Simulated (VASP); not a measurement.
The system is Si2Au.

```
Si Au
1.0
    -1.70000    1.70000    4.15000
     1.70000   -1.70000    4.15000
     1.70000    1.70000   -4.15000
Si Au
2 1
Direct
  0.66500 0.66500 0.00000
  0.33500 0.33500 0.00000
  0.00000 0.00000 0.00000
```

```yaml
Program: VASP 6.6.1
Task: relaxation of cell and atoms
Functional: PBE
Potentials_or_basis: VASP PAW PBE potentials, release 64 (Si, Au)
Cutoff: 500 eV
k_mesh: 8 × 8 × 8
Occupations: gaussian, width 0.2 eV
Spin: no spin polarisation
```

At the start: pressure 6.8 GPa; volume 15.99 Å³/atom.

**Question.** Where does the relaxation end?

**Answer.** Over 13 steps the energy falls by 67.8 meV/atom and the volume is 17.35 Å³/atom (+8.5 %); space group I4/mmm (No. 139, to 0.1 Å) before and after.

The path:
| step | energy change (eV) | largest force (eV/Å) | pressure (GPa) | volume (Å³) |
| --- | --- | --- | --- | --- |
| 1 | 0.0000 | 0.4467 | 6.76 | 47.97 |
| 2 | -0.0636 | 0.1953 | -3.30 | 52.81 |
| 3 | -0.0761 | 0.2526 | -0.78 | 51.31 |
| 4 | -0.1006 | 0.2165 | -0.64 | 51.23 |
| 5 | -0.1676 | 0.0764 | 0.86 | 50.92 |
| 6 | -0.1637 | 0.3282 | 2.09 | 50.73 |
| 7 | -0.1699 | 0.1630 | 1.29 | 50.85 |
| 8 | -0.1741 | 0.3243 | -0.81 | 52.38 |
| 9 | -0.1763 | 0.2666 | -0.07 | 51.81 |
| 10 | -0.1860 | 0.2262 | -0.45 | 52.04 |
| 11 | -0.2003 | 0.0688 | -1.20 | 52.64 |
| 12 | -0.2018 | 0.0219 | 0.92 | 51.62 |
| 13 | -0.2035 | 0.0230 | 0.01 | 52.04 |

Final structure:
```cif
data_structure
_symmetry_space_group_name_H-M 'P 1'
_symmetry_Int_Tables_number 1
_cell_length_a 4.6337
_cell_length_b 4.6337
_cell_length_c 4.6337
_cell_angle_alpha 133.135
_cell_angle_beta 133.135
_cell_angle_gamma 68.443
_cell_volume 52.04
loop_
_atom_site_label
_atom_site_type_symbol
_atom_site_fract_x
_atom_site_fract_y
_atom_site_fract_z
_atom_site_occupancy
Si1 Si 0.66473 0.66473 0.00000 1
Si2 Si 0.33527 0.33527 0.00000 1
Au1 Au 0.00000 0.00000 0.00000 1
```

Caveat: an odd number of electrons without spin polarisation forces a metal; a magnetic or distorted state may lie lower.

Time and hardware: the PBE cell relaxation behind this (3 atoms in its input) took 10 min of wall time on one MPI rank of Intel Xeon 8481C. The command was `mpirun -np 1 vasp_std > vasp.out`. The host was shared with other jobs, which can slow a run.
